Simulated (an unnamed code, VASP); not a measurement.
## Two plane-wave programs on RbCl

```
Rb Cl
1.0
     0.00000    3.24690    3.24690
     3.24690    0.00000    3.24690
     3.24690    3.24690    0.00000
Rb Cl
1 1
Direct
  0.00000 0.00000 0.00000
  0.50000 0.50000 0.50000
```

Alike in both runs: task single point; functional PBE; k mesh 6 × 6 × 6; occupations gaussian, width 0.02 eV; no spin polarisation.

```csv
,VASP,unnamed code
version,VASP 6.6.1,unnamed code
potentials or method,"VASP PAW PBE potentials, release 64 (Rb_sv, Cl)","scalar-relativistic, plane waves, PAW"
plane-wave cutoff (eV),500,420
valence electrons in the cell,16,16
```

|  | VASP | unnamed code | unnamed code less VASP |
| --- | --- | --- | --- |
| gap on the k mesh at the Fermi level (eV) | 5.13 | 5.13 | +0.004 |
| pressure (GPa) | 1.7 | 1.7 | 0.00 |

The functional is the same, so the differences come from potentials, cutoffs and numerics.

Time and hardware:

|  | VASP | unnamed code |
| --- | --- | --- |
| wall time | not given | 3.2 s |
| run on | 1 core | 1 thread |
| processor | Intel Xeon 8259CL | not recorded |
| launch command | `mpirun -np 1 vasp_std > vasp.out` | `dft run input.yaml --threads 1 --pin off --max-ram 1331MiB --backend cpu --events-out ev --progress --plain --runs-dir out` |

Each run was timed once on a shared host, so it is rough. A time includes anything else that the run computed. The unnamed code was a development build. These times show the scale of the cost.
